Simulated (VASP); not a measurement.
# Ta3H (Fm-3m) in VASP: further runs

Ta3H is run at these levels: PBE; tasks: single point, relaxation of cell and atoms.

All numbers are computed with VASP 6.6.1; they aren't measurements. Logs are shortened: lines on timing, memory, paths and dates and some standing lists are left out, and cuts for length are marked.

**1. The cell of the first run**

The structure is cubic, space group Fm-3m (No. 225). Conventional cell: a = 6.359 Å, b = 6.359 Å, c = 6.359 Å, α = 90.00°, β = 90.00°, γ = 90.00°. Within 3.6 Å of Ta (site symmetry -43m) lie 10 Ta at 2.75 to 3.18 Å and 4 H at 2.75 Å. Ta (site symmetry m-3m) has 8 Ta at 2.75 Å and 6 H at 3.18 Å within 3.6 Å. Within 3.6 Å of H (site symmetry m-3m) lie 14 Ta at 2.75 to 3.18 Å.

The cell was generated, and may not be a known phase.

**2. Single point, PBE**

INCAR reads:

```
SYSTEM = Ta3H
PREC = Accurate
ENCUT = 500
EDIFF = 1E-6
ISMEAR = 0
SIGMA = 0.1
LREAL = .FALSE.
LASPH = .TRUE.
NELM = 120
ALGO = Normal
ISIF = 2
LWAVE = .FALSE.
LCHARG = .FALSE.
GGA = PE
NBANDS = 25
GGA_COMPAT = .FALSE.
```

KPOINTS reads:

```
regular mesh
0
G
  6 6 6
  0 0 0
```

POSCAR reads:

```
Ta3H
1.0
    0.0000000000      3.1793863611      3.1793863611
    3.1793863611      0.0000000000      3.1793863611
    3.1793863611      3.1793863611      0.0000000000
Ta H
3 1
Direct
    0.2500000000      0.2500000000      0.2500000000
    0.7500000000      0.7500000000      0.7500000000
    0.0000000000      0.0000000000      0.0000000000
    0.5000000000      0.5000000000      0.5000000000
```

Potentials or basis: VASP PAW PBE potentials, release 64 (Ta_pv, H).

Launch:

```console
cat potpaw_PBE.64/Ta_pv/POTCAR potpaw_PBE.64/H/POTCAR > POTCAR
mpirun -np 1 vasp_std > vasp.out
```

OUTCAR:

```text
SYSTEM = Ta3H
   PREC = Accurate
   ENCUT = 500
   EDIFF = 1E-6
   ISMEAR = 0
   LREAL = .FALSE.
   LASPH = .TRUE.
   NELM = 120
   ISIF = 2
   GGA = PE

 ion  position               nearest neighbor table
   1  0.250  0.250  0.250-   3 2.75   3 2.75   3 2.75   3 2.75   2 3.18   2 3.18   2 3.18   2 3.18
                             2 3.18   2 3.18
   2  0.750  0.750  0.750-   3 2.75   3 2.75   3 2.75   3 2.75   1 3.18   1 3.18   1 3.18   1 3.18
                             1 3.18   1 3.18
   3  0.000  0.000  0.000-   2 2.75   2 2.75   2 2.75   1 2.75   1 2.75   1 2.75   2 2.75   1 2.75

   4  0.500  0.500  0.500-

  LATTYP: Found a face centered cubic cell.
 ALAT       =     6.3587727222

  Lattice vectors:

 A1 = (   0.0000000000,   3.1793863611,   3.1793863611)
 A2 = (   3.1793863611,   0.0000000000,   3.1793863611)
 A3 = (   3.1793863611,   3.1793863611,   0.0000000000)

Analysis of symmetry for initial positions (statically):
=====================================================================
 Subroutine PRICEL returns:
 Original cell was already a primitive cell.

 Routine SETGRP: Setting up the symmetry group for a
 face centered cubic supercell.

 Subroutine GETGRP returns: Found 48 space group operations
 (whereof 48 operations were pure point group operations)
 out of a pool of 48 trial point group operations.

The static configuration has the point symmetry O_h .

Analysis of symmetry for dynamics (positions and initial velocities):
=====================================================================
 Subroutine PRICEL returns:
 Original cell was already a primitive cell.

 Routine SETGRP: Setting up the symmetry group for a
 face centered cubic supercell.

 Subroutine GETGRP returns: Found 48 space group operations
 (whereof 48 operations were pure point group operations)
 out of a pool of 48 trial point group operations.

The dynamic configuration has the point symmetry O_h .

 Subroutine INISYM returns: Found 48 space group operations
 (whereof 48 operations are pure point group operations),
 and found     1 'primitive' translations

----------------------------------------------------------------------------------------

                                     Primitive cell

  volume of cell :      64.2776

  direct lattice vectors                    reciprocal lattice vectors
     0.000000000  3.179386361  3.179386361    -0.157263051  0.157263051  0.157263051
     3.179386361  0.000000000  3.179386361     0.157263051 -0.157263051  0.157263051
     3.179386361  3.179386361  0.000000000     0.157263051  0.157263051 -0.157263051

  length of vectors
     4.496331312  4.496331312  4.496331312     0.272387595  0.272387595  0.272387595

  position of ions in fractional coordinates (direct lattice)
     0.250000000  0.250000000  0.250000000
     0.750000000  0.750000000  0.750000000
     0.000000000  0.000000000  0.000000000
     0.500000000  0.500000000  0.500000000

  ion indices of the primitive-cell ions
   primitive index   ion index
                 1           1
                 2           2
                 3           3
                 4           4

----------------------------------------------------------------------------------------

 KPOINTS: regular mesh

Automatic generation of k-mesh.
 Grid dimensions read from file:
 generate k-points for:    6    6    6

 Generating k-lattice:

  Cartesian coordinates                     Fractional coordinates (reciprocal lattice)
    -0.026210509  0.026210509  0.026210509     0.166666667  0.000000000  0.000000000
     0.026210509 -0.026210509  0.026210509     0.000000000  0.166666667  0.000000000
     0.026210509  0.026210509 -0.026210509     0.000000000  0.000000000  0.166666667

  Length of vectors
     0.045397932  0.045397932  0.045397932

  Shift w.r.t. Gamma in fractional coordinates (k-lattice)
     0.000000000  0.000000000  0.000000000

 Subroutine IBZKPT returns following result:
 ===========================================

 Found     16 irreducible k-points:

 Following reciprocal coordinates:
            Coordinates               Weight
  0.000000  0.000000  0.000000      1.000000
  0.166667  0.000000  0.000000      8.000000
  0.333333  0.000000  0.000000      8.000000
  0.500000  0.000000  0.000000      4.000000
  0.166667  0.166667  0.000000      6.000000
  0.333333  0.166667  0.000000     24.000000
[... 8 lines left out ...]
 -0.333333  0.333333  0.166667     24.000000
 -0.333333  0.500000  0.166667     12.000000
   k-points           NKPTS =     16   k-points in BZ     NKDIM =     16   number of bands    NBANDS=     25
   number of dos      NEDOS =    301   number of ions     NIONS =      4
   total plane-waves  NPLWV =  46656
   dimension x,y,z NGX =    36 NGY =   36 NGZ =   36
   dimension x,y,z NGXF=    72 NGYF=   72 NGZF=   72
   ions per type =               3   1
   NGX,Y,Z   is equivalent  to a cutoff of  13.31, 13.31, 13.31 a.u.
   NGXF,Y,Z  is equivalent  to a cutoff of  26.62, 26.62, 26.62 a.u.
 SYSTEM =  Ta3H
   PREC   = accura    normal or accurate (medium, high low for compatibility)
   ISTART =      0    job   : 0-new  1-cont  2-samecut
   ICHARG =      2    charge: 1-file 2-atom 10-const
   ISPIN  =      1    spin polarized calculation?
   LNONCOLLINEAR =      F non collinear calculations
   LSORBIT =      F    spin-orbit coupling
   LASPH  =      T    aspherical Exc in radial PAW
   ENCUT  =  500.0 eV  36.75 Ry    6.06 a.u.   8.20  8.20  8.20*2*pi/ulx,y,z
   NELM   =    120;   NELMIN=  2; NELMDL= -5     # of ELM steps
   EDIFF  = 0.1E-05   stopping-criterion for ELM
   LREAL  =      F    real-space projection
   EDIFFG = 0.1E-04   stopping-criterion for IOM
   NSW    =      0    number of steps for IOM
   IBRION =     -1    ionic relax: 0-MD 1-quasi-New 2-CG
   NFREE  =      0    steps in history (QN), initial steepest desc. (CG)
   ISIF   =      2    stress and relaxation
   ISYM   =      2    0-nonsym 1-usesym 2-fastsym
   POTIM  = 0.5000    time-step for ionic-motion
   TEBEG  =    0.0;   TEEND  =   0.0 temperature during run
   PSTRESS=    0.0 pullay stress
   NELECT =      34.0000    total number of electrons
   NUPDOWN=      -1.0000    fix difference up-down
   EMIN   =  10.00;   EMAX   =-10.00  energy-range for DOS
   EFERMI =   0.00;   METHOD = LEGACY
   ISMEAR =     0;   SIGMA  =   0.10  broadening in eV -4-tet -1-fermi 0-gaus
   EFERMI_NEDOS =   21; number of points for ismear=-14 and -15
   IALGO  =     38    algorithm
   IMIX   =      4    mixing-type and parameters
     AMIX     =   0.40;   BMIX     =  1.00
     AMIX_MAG =   1.60;   BMIX_MAG =  1.00
  volume/ion in A,a.u.               =      16.07       108.44
  Fermi-wavevector in a.u.,A,eV,Ry     =   1.323979  2.501958 23.849937  1.752921
  Thomas-Fermi vector in A             =   2.453548
   LORBIT       =      0    0 simple, 1 ext, 2 COOP (PROOUT), +10 PAW based schemes
   GGA     = PE    functional components
   LHFCALC =     F    Hartree Fock is set to
   AEXX    =    0.0000 exact exchange contribution
   IVDW    =     0    specifies the selected vdW correction
   LEPSILON=     F    determine dielectric tensor
   LRPA    =     F    only Hartree local field effects (RPA)
 non-spin polarized calculation
 Gauss-broadening in eV      SIGMA  =   0.10
  energy-cutoff  :      500.00
  volume of cell :       64.28
 maximum number of plane-waves:      1660
 NGX is ok and might be reduce to    36

 number of electron      34.0000002 magnetization

 Free energy of the ion-electron system (eV)
  ---------------------------------------------------
  ext. energy  EPLUGINS =         0.00000000
  ---------------------------------------------------
  free energy    TOTEN  =       -35.12933346 eV

  energy without entropy =      -35.11272480  energy(sigma->0) =      -35.12102913

 E-fermi :   4.6986     XC(G=0): -11.8216

 val. band max:        4.6888588128   @ k =   0.1667   0.1667   0.0000
 cond. band min:       4.7086604363   @ k =  -0.3333   0.1667   0.0000
 fundamental gap:      0.0198016235
 Fermi energy:         4.6986080286

 k-point     1 :       0.0000    0.0000    0.0000
  band No.  band energies     occupation
      1     -29.6563      2.00000
      2     -29.6563      2.00000
      3     -29.6563      2.00000
      4     -29.5711      2.00000
      5     -29.5711      2.00000
      6     -29.5711      2.00000
[... 17 lines left out ...]
     24       9.4974      0.00000
     25       9.8118      0.00000

 k-point     2 :       0.1667    0.0000    0.0000
  band No.  band energies     occupation
      1     -29.7220      2.00000
      2     -29.6818      2.00000
      3     -29.6818      2.00000
      4     -29.5576      2.00000
      5     -29.5576      2.00000
      6     -29.4914      2.00000
[... 17 lines left out ...]
     24       9.3371      0.00000
     25       9.9957      0.00000

 k-point     3 :       0.3333    0.0000    0.0000
  band No.  band energies     occupation
      1     -29.7245      2.00000
      2     -29.7192      2.00000
      3     -29.7192      2.00000
      4     -29.5438      2.00000
      5     -29.5438      2.00000
      6     -29.4833      2.00000
[... 17 lines left out ...]
     24       9.1732      0.00000
     25       9.8213      0.00000

 k-point     4 :       0.5000    0.0000    0.0000
  band No.  band energies     occupation
      1     -29.7347      2.00000
      2     -29.7347      2.00000
      3     -29.6722      2.00000
      4     -29.5446      2.00000
      5     -29.5400      2.00000
      6     -29.5400      2.00000
[... 17 lines left out ...]
     24       9.0732      0.00000
     25       9.6667      0.00000
[... 253 lines left out ...]
 k-point    14 :       0.5000    0.3333    0.1667
  band No.  band energies     occupation
      1     -29.8692      2.00000
      2     -29.7751      2.00000
      3     -29.7033      2.00000
      4     -29.5316      2.00000
      5     -29.4578      2.00000
      6     -29.4034      2.00000
[... 17 lines left out ...]
     24       9.3804      0.00000
     25       9.9247      0.00000

 k-point    15 :      -0.3333    0.3333    0.1667
  band No.  band energies     occupation
      1     -29.8931      2.00000
      2     -29.7387      2.00000
      3     -29.6902      2.00000
      4     -29.6263      2.00000
      5     -29.4165      2.00000
      6     -29.3987      2.00000
[... 17 lines left out ...]
     24       9.4206      0.00000
     25       9.4452      0.00000

 k-point    16 :      -0.3333    0.5000    0.1667
  band No.  band energies     occupation
      1     -29.9292      2.00000
      2     -29.8069      2.00000
      3     -29.7051      2.00000
      4     -29.5516      2.00000
      5     -29.3851      2.00000
      6     -29.3699      2.00000
[... 17 lines left out ...]
     24       8.6513      0.00000
     25       9.4330      0.00000

------------------------ aborting loop because EDIFF is reached ----------------------------------------

  FORCE on cell =-STRESS in cart. coord.  units (eV):
  Direction    XX          YY          ZZ          XY          YZ          ZX
  --------------------------------------------------------------------------------------
  -------------------------------------------------------------------------------------
  Total        0.0998821      0.0998821      0.0998821     -0.0000000      0.0000000      0.0000000
  in kB        2.4896500      2.4896500      2.4896500     -0.0000000      0.0000000      0.0000000
  external PRESSURE =       2.4896500 kB  Pullay stress =       0.0000000 kB

 VOLUME and BASIS-vectors are now :
 -----------------------------------------------------------------------------
  energy-cutoff  :      500.00
  volume of cell :       64.28
      direct lattice vectors                 reciprocal lattice vectors
     0.000000000  3.179386361  3.179386361    -0.157263051  0.157263051  0.157263051
     3.179386361  0.000000000  3.179386361     0.157263051 -0.157263051  0.157263051
     3.179386361  3.179386361  0.000000000     0.157263051  0.157263051 -0.157263051

 POSITION                                       TOTAL-FORCE (eV/Angst)
 -----------------------------------------------------------------------------------
      1.58969      1.58969      1.58969         0.000000      0.000000     -0.000000
      4.76908      4.76908      4.76908        -0.000000     -0.000000      0.000000
      0.00000      0.00000      0.00000        -0.000000     -0.000000      0.000000
      3.17939      3.17939      3.17939        -0.000000     -0.000000      0.000000
 -----------------------------------------------------------------------------------
    total drift:                                0.000000      0.000000      0.000000

  FREE ENERGIE OF THE ION-ELECTRON SYSTEM (eV)
  ---------------------------------------------------
  free  energy   TOTEN  =       -35.1293334611 eV

  energy  without entropy=      -35.1127248041  energy(sigma->0) =      -35.12102913
```

Run time: 30 s. Hardware: 1 thread of Intel Xeon 8481C, shared host; peak memory 0.21 GiB.

Results:

| Property | Result |
| --- | --- |
| Free energy | -35.1293 eV |
| Pressure | 0.2 GPa |
| Band gap on the k mesh | zero (bands 17 and 18 overlap by 1.58 eV) |

Caveat: spin-orbit coupling is left out, which moves the levels of the heavy elements.

**3. Single point, PBE**

This run uses another cell than the first one, of 13.88 Å³/atom.

INCAR reads:

```
PREC     = Accurate       # precision mode
ENCUT    = 500            # plane-wave cutoff, eV
EDIFF    = 1E-6           # SCF threshold, eV
ISMEAR   = 0              # smearing method
SIGMA    = 0.1            # smearing width, eV
LREAL    = F              # projectors in reciprocal space
LASPH    = T              # aspherical terms in the spheres
NELM     = 120            # most SCF steps
ALGO     = Normal         # electronic algorithm
ISIF     = 2              # what is computed and relaxed
LWAVE    = F              # write WAVECAR
LCHARG   = T              # write CHGCAR
GGA      = PE             # functional
LELF     = T              # ELF
LVHAR    = T            
NBANDS   = 25             # bands
GGA_COMPAT= F
```

KPOINTS reads:

```
regular mesh
0
Gamma
  6 6 6
```

POSCAR reads:

```
Ta3H
1.0
    0.0000000000      3.0281029400      3.0281029400
    3.0281029400      0.0000000000      3.0281029400
    3.0281029400      3.0281029400      0.0000000000
Ta H
3 1
Direct
    0.2500000000      0.2500000000      0.2500000000
    0.7500000000      0.7500000000      0.7500000000
    0.0000000000      0.0000000000      0.0000000000
    0.5000000000      0.5000000000      0.5000000000
```

Potentials or basis: VASP PAW PBE potentials, release 64 (Ta_pv, H).

Launch:

```console
cat potpaw_PBE.64/Ta_pv/POTCAR potpaw_PBE.64/H/POTCAR > POTCAR
mpirun -np 1 vasp_std > vasp.out
```

OUTCAR:

```text
PREC = Accurate
   ENCUT = 500
   EDIFF = 1E-6
   ISMEAR = 0
   LREAL = F
   LASPH = T
   NELM = 120
   ISIF = 2
   GGA = PE

 ion  position               nearest neighbor table
   1  0.250  0.250  0.250-   3 2.62   3 2.62   3 2.62   3 2.62   2 3.03   2 3.03   2 3.03   2 3.03
                             2 3.03   2 3.03
   2  0.750  0.750  0.750-   3 2.62   3 2.62   3 2.62   3 2.62   1 3.03   1 3.03   1 3.03   1 3.03
                             1 3.03   1 3.03
   3  0.000  0.000  0.000-   2 2.62   2 2.62   2 2.62   1 2.62   2 2.62   1 2.62   1 2.62   1 2.62

[... 639 lines left out ...]
  --------------------------------------------------------------------------------------
  -------------------------------------------------------------------------------------
  Total       10.5266961     10.5266961     10.5266961      0.0000000      0.0000000      0.0000000
  in kB      303.7111704    303.7111704    303.7111704      0.0000000      0.0000000      0.0000000
  external PRESSURE =     303.7111704 kB  Pullay stress =       0.0000000 kB

 VOLUME and BASIS-vectors are now :
 -----------------------------------------------------------------------------
  energy-cutoff  :      500.00
  volume of cell :       55.53
      direct lattice vectors                 reciprocal lattice vectors
     0.000000000  3.028102940  3.028102940    -0.165119882  0.165119882  0.165119882
     3.028102940  0.000000000  3.028102940     0.165119882 -0.165119882  0.165119882
     3.028102940  3.028102940  0.000000000     0.165119882  0.165119882 -0.165119882

 POSITION                                       TOTAL-FORCE (eV/Angst)
 -----------------------------------------------------------------------------------
      1.51405      1.51405      1.51405         0.000000      0.000000      0.000000
      4.54215      4.54215      4.54215        -0.000000     -0.000000     -0.000000
      0.00000      0.00000      0.00000         0.000000      0.000000     -0.000000
      3.02810      3.02810      3.02810         0.000000      0.000000     -0.000000
 -----------------------------------------------------------------------------------
    total drift:                                0.000000     -0.000000      0.000000

  FREE ENERGIE OF THE ION-ELECTRON SYSTEM (eV)
  ---------------------------------------------------
  free  energy   TOTEN  =       -34.3721154962 eV

  energy  without entropy=      -34.3494275715  energy(sigma->0) =      -34.36077153
```

stdout:

```text
POSCAR found type information on POSCAR TaH
 POSCAR found :  2 types and       4 ions
 scaLAPACK will be used
 LDA part: xc-table for (Slater+PW92), standard interpolation
 POSCAR, INCAR and KPOINTS ok, starting setup
 FFT: planning ... GRIDC
 FFT: planning ... GRID_SOFT
 FFT: planning ... GRID
 WAVECAR not read
 entering main loop
```

It took 18 s on 1 thread of Intel Xeon 8481C, shared host; peak memory 0.18 GiB.

What came out:

```
Free energy            : -34.3721 eV
Pressure               : 30.4 GPa
Band gap on the k mesh : zero (bands 17 and 18 overlap by 2.04 eV)
```

Caveat: the cell stands under pressure; spin-orbit coupling is left out, which moves the levels of the heavy elements.

(Part 1 of 2 ends here.)

The gap in the log of VASP goes by the Fermi energy; the results here count the filled bands.